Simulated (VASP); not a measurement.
# Cr (Im-3m) in VASP: notebook

Cr is run at these levels: PBE; tasks: single point.

Everything below comes from runs of VASP 6.6.1. Logs are shortened: lines on timing, memory, paths and dates and some standing lists are left out, and cuts for length are marked.

## 1. The cell of the first run

The structure is cubic, space group Im-3m (No. 229). The conventional cell has a = 2.849 Å, b = 2.849 Å, c = 2.849 Å, α = 90.00°, β = 90.00°, γ = 90.00°. Within 3.3 Å of Cr (site symmetry m-3m) lie 14 Cr at 2.47 to 2.85 Å.

## 2. Single point, PBE

Contents of INCAR:

```
  PREC = Accurate
  ENCUT = 520
  EDIFF = 1E-6
  ISMEAR = 1
  SIGMA = 0.03
  LREAL = F
  LASPH = T
  NELM = 60
  ALGO = Normal
  ISIF = 2
  LWAVE = F
  LCHARG = F
  GGA = PE
  NBANDS = 12
```

Contents of KPOINTS:

```
Automatic mesh
0
Gamma
  15 15 15
```

Contents of POSCAR:

```
Cr
1.0
   -1.4243177237      1.4243177237      1.4243177237
    1.4243177237     -1.4243177237      1.4243177237
    1.4243177237      1.4243177237     -1.4243177237
Cr
1
Direct
    0.0000000000      0.0000000000      0.0000000000
```

Potentials or basis: VASP PAW PBE potentials, release 64 (Cr_pv).

Launch:

```bash
cat potpaw_PBE.64/Cr_pv/POTCAR > POTCAR
mpirun -np 1 vasp_std > vasp.out
```

OUTCAR:

```text
PREC = Accurate
   ENCUT = 520
   EDIFF = 1E-6
   ISMEAR = 1
   LREAL = F
   LASPH = T
   NELM = 60
   ISIF = 2
   GGA = PE

 ion  position               nearest neighbor table
   1  0.000  0.000  0.000-

  LATTYP: Found a body centered cubic cell.
 ALAT       =     2.8486354474

  Lattice vectors:

 A1 = (  -1.4243177237,   1.4243177237,   1.4243177237)
 A2 = (   1.4243177237,  -1.4243177237,   1.4243177237)
 A3 = (   1.4243177237,   1.4243177237,  -1.4243177237)

Analysis of symmetry for initial positions (statically):
=====================================================================
 Subroutine PRICEL returns:
 Original cell was already a primitive cell.

 Routine SETGRP: Setting up the symmetry group for a
 body centered cubic supercell.

 Subroutine GETGRP returns: Found 48 space group operations
 (whereof 48 operations were pure point group operations)
 out of a pool of 48 trial point group operations.

The static configuration has the point symmetry O_h .

Analysis of symmetry for dynamics (positions and initial velocities):
=====================================================================
 Subroutine PRICEL returns:
 Original cell was already a primitive cell.

 Routine SETGRP: Setting up the symmetry group for a
 body centered cubic supercell.

 Subroutine GETGRP returns: Found 48 space group operations
 (whereof 48 operations were pure point group operations)
 out of a pool of 48 trial point group operations.

The dynamic configuration has the point symmetry O_h .

 Subroutine INISYM returns: Found 48 space group operations
 (whereof 48 operations are pure point group operations),
 and found     1 'primitive' translations

----------------------------------------------------------------------------------------

                                     Primitive cell

  volume of cell :      11.5579

  direct lattice vectors                    reciprocal lattice vectors
    -1.424317724  1.424317724  1.424317724     0.000000000  0.351045270  0.351045270
     1.424317724 -1.424317724  1.424317724     0.351045270  0.000000000  0.351045270
     1.424317724  1.424317724 -1.424317724     0.351045270  0.351045270  0.000000000

  length of vectors
     2.466990664  2.466990664  2.466990664     0.496452982  0.496452982  0.496452982

  position of ions in fractional coordinates (direct lattice)
     0.000000000  0.000000000  0.000000000

  ion indices of the primitive-cell ions
   primitive index   ion index
                 1           1

----------------------------------------------------------------------------------------

 KPOINTS: Automatic mesh

Automatic generation of k-mesh.
 Grid dimensions read from file:
 generate k-points for:   15   15   15

 Generating k-lattice:

  Cartesian coordinates                     Fractional coordinates (reciprocal lattice)
     0.000000000  0.023403018  0.023403018     0.066666667  0.000000000  0.000000000
     0.023403018  0.000000000  0.023403018     0.000000000  0.066666667  0.000000000
     0.023403018  0.023403018  0.000000000     0.000000000  0.000000000  0.066666667

  Length of vectors
     0.033096865  0.033096865  0.033096865

  Shift w.r.t. Gamma in fractional coordinates (k-lattice)
     0.000000000  0.000000000  0.000000000

 Subroutine IBZKPT returns following result:
 ===========================================

 Found    120 irreducible k-points:

 Following reciprocal coordinates:
            Coordinates               Weight
  0.000000  0.000000  0.000000      1.000000
  0.066667  0.000000  0.000000     12.000000
  0.133333  0.000000  0.000000     12.000000
  0.200000  0.000000  0.000000     12.000000
  0.266667  0.000000  0.000000     12.000000
  0.333333  0.000000  0.000000     12.000000
[... 16 lines left out ...]
  0.333333  0.200000 -0.000000     48.000000
  0.400000  0.200000  0.000000     24.000000
 [... further k-points ...]
   k-points           NKPTS =    120   k-points in BZ     NKDIM =    120   number of bands    NBANDS=     12
   number of dos      NEDOS =    301   number of ions     NIONS =      1
   total plane-waves  NPLWV =   5832
   dimension x,y,z NGX =    18 NGY =   18 NGZ =   18
   dimension x,y,z NGXF=    36 NGYF=   36 NGZF=   36
   ions per type =               1
   NGX,Y,Z   is equivalent  to a cutoff of  12.13, 12.13, 12.13 a.u.
   NGXF,Y,Z  is equivalent  to a cutoff of  24.26, 24.26, 24.26 a.u.
 SYSTEM =  unknown system
   PREC   = accura    normal or accurate (medium, high low for compatibility)
   ISTART =      0    job   : 0-new  1-cont  2-samecut
   ICHARG =      2    charge: 1-file 2-atom 10-const
   ISPIN  =      1    spin polarized calculation?
   LNONCOLLINEAR =      F non collinear calculations
   LSORBIT =      F    spin-orbit coupling
   LASPH  =      T    aspherical Exc in radial PAW
   ENCUT  =  520.0 eV  38.22 Ry    6.18 a.u.   4.59  4.59  4.59*2*pi/ulx,y,z
   NELM   =     60;   NELMIN=  2; NELMDL= -5     # of ELM steps
   EDIFF  = 0.1E-05   stopping-criterion for ELM
   LREAL  =      F    real-space projection
   EDIFFG = 0.1E-04   stopping-criterion for IOM
   NSW    =      0    number of steps for IOM
   IBRION =     -1    ionic relax: 0-MD 1-quasi-New 2-CG
   NFREE  =      0    steps in history (QN), initial steepest desc. (CG)
   ISIF   =      2    stress and relaxation
   ISYM   =      2    0-nonsym 1-usesym 2-fastsym
   POTIM  = 0.5000    time-step for ionic-motion
   TEBEG  =    0.0;   TEEND  =   0.0 temperature during run
   PSTRESS=    0.0 pullay stress
   NELECT =      12.0000    total number of electrons
   NUPDOWN=      -1.0000    fix difference up-down
   EMIN   =  10.00;   EMAX   =-10.00  energy-range for DOS
   EFERMI =   0.00;   METHOD = LEGACY
   ISMEAR =     1;   SIGMA  =   0.03  broadening in eV -4-tet -1-fermi 0-gaus
   EFERMI_NEDOS =   21; number of points for ismear=-14 and -15
   IALGO  =     38    algorithm
   IMIX   =      4    mixing-type and parameters
     AMIX     =   0.40;   BMIX     =  1.00
     AMIX_MAG =   1.60;   BMIX_MAG =  1.00
  volume/ion in A,a.u.               =      11.56        78.00
  Fermi-wavevector in a.u.,A,eV,Ry     =   1.657709  3.132616 37.388811  2.748000
  Thomas-Fermi vector in A             =   2.745415
   LORBIT       =      0    0 simple, 1 ext, 2 COOP (PROOUT), +10 PAW based schemes
   GGA     = PE    functional components
   LHFCALC =     F    Hartree Fock is set to
   AEXX    =    0.0000 exact exchange contribution
   IVDW    =     0    specifies the selected vdW correction
   LEPSILON=     F    determine dielectric tensor
   LRPA    =     F    only Hartree local field effects (RPA)
 non-spin polarized calculation
 Methfessel and Paxton  Order N= 1 SIGMA  =   0.03
  energy-cutoff  :      520.00
  volume of cell :       11.56
 maximum number of plane-waves:       324
   NGX =  9   NGY =  9   NGZ =  9

 number of electron      11.9999993 magnetization

 Free energy of the ion-electron system (eV)
  ---------------------------------------------------
  ext. energy  EPLUGINS =         0.00000000
  ---------------------------------------------------
  free energy    TOTEN  =        -9.50874556 eV

  energy without entropy =       -9.50855923  energy(sigma->0) =       -9.50868345

 E-fermi :  10.9914     XC(G=0): -13.6671

 val. band max:       10.9878385170   @ k =   0.0667   0.0667   0.0667
 cond. band min:      10.9949295291   @ k =  -0.2667   0.3333   0.1333
 fundamental gap:      0.0070910121
 Fermi energy:        10.9913656532

 k-point     1 :       0.0000    0.0000    0.0000
  band No.  band energies     occupation
      1     -31.7377      2.00000
      2     -31.7377      2.00000
      3     -31.7377      2.00000
      4       3.1096      2.00000
      5      10.0723      2.00000
      6      10.0723      2.00000
      7      10.0723      2.00000
      8      12.1261      0.00000
      9      12.1261      0.00000
     10      18.1077      0.00000
     11      33.2593      0.00000
     12      33.2593      0.00000

 k-point     2 :       0.0667    0.0000    0.0000
  band No.  band energies     occupation
      1     -31.7791      2.00000
      2     -31.7504      2.00000
      3     -31.7380      2.00000
      4       3.3047      2.00000
      5       9.9968      2.00000
      6      10.0592      2.00000
      7      10.2043      2.00000
      8      12.0422      0.00000
      9      12.1315      0.00000
     10      18.1076      0.00000
     11      32.8019      0.00000
     12      33.1999      0.00000

 k-point     3 :       0.1333    0.0000    0.0000
  band No.  band energies     occupation
      1     -31.8951      2.00000
      2     -31.7861      2.00000
      3     -31.7387      2.00000
      4       3.8655      2.00000
      5       9.7884      2.00000
      6       9.9914      2.00000
      7      10.5879      2.00000
      8      11.8688      0.00000
      9      12.1508      0.00000
     10      18.1075      0.00000
     11      31.5128      0.00000
     12      32.8238      0.00000
[... 286 lines left out ...]
 k-point    23 :       0.3333    0.2000   -0.0000
  band No.  band energies     occupation
      1     -32.5240      2.00000
      2     -32.1300      2.00000
      3     -31.8269      2.00000
      4       7.4544      2.00000
      5       8.6343      2.00000
      6       9.7022      2.00000
      7      12.0145      0.00000
      8      12.6683      0.00000
      9      15.9755      0.00000
     10      18.1036      0.00000
     11      21.8308      0.00000
     12      25.0827      0.00000

 k-point    24 :       0.4000    0.2000    0.0000
  band No.  band energies     occupation
      1     -32.5387      2.00000
      2     -32.1550      2.00000
      3     -31.8287      2.00000
      4       7.4342      2.00000
      5       8.6247      2.00000
      6       9.8509      2.00000
      7      12.0766      0.00000
      8      12.7190      0.00000
      9      16.6798      0.00000
     10      18.1007      0.00000
     11      20.8080      0.00000
     12      24.8680      0.00000

 [... further k-points ...]
[... 5 lines left out ...]
  --------------------------------------------------------------------------------------
  -------------------------------------------------------------------------------------
  Total       -0.0630558     -0.0630558     -0.0630558     -0.0000000     -0.0000000      0.0000000
  in kB       -8.7408811     -8.7408811     -8.7408811     -0.0000000     -0.0000000      0.0000000
  external PRESSURE =      -8.7408811 kB  Pullay stress =       0.0000000 kB

 VOLUME and BASIS-vectors are now :
 -----------------------------------------------------------------------------
  energy-cutoff  :      520.00
  volume of cell :       11.56
      direct lattice vectors                 reciprocal lattice vectors
    -1.424317724  1.424317724  1.424317724     0.000000000  0.351045270  0.351045270
     1.424317724 -1.424317724  1.424317724     0.351045270  0.000000000  0.351045270
     1.424317724  1.424317724 -1.424317724     0.351045270  0.351045270  0.000000000

 POSITION                                       TOTAL-FORCE (eV/Angst)
 -----------------------------------------------------------------------------------
      0.00000      0.00000      0.00000         0.000000      0.000000      0.000000
 -----------------------------------------------------------------------------------
    total drift:                                0.000000      0.000000      0.000000

  FREE ENERGIE OF THE ION-ELECTRON SYSTEM (eV)
  ---------------------------------------------------
  free  energy   TOTEN  =        -9.5087455603 eV

  energy  without entropy=       -9.5085592336  energy(sigma->0) =       -9.50868345
```

Run time: 9.3 s. Hardware: 1 thread of Intel Xeon 6975P-C, shared host; peak memory 0.13 GiB.

Results:

| Quantity | Value |
| --- | --- |
| Free energy | -9.5087 eV |
| Pressure | -0.9 GPa |
| Band gap on the k mesh | zero (band 6 reaches 13.30 eV, above the bottom of band 7 at 10.07 eV) |

Caveat: the run has no spin polarisation.

[end of part 1 of 2]
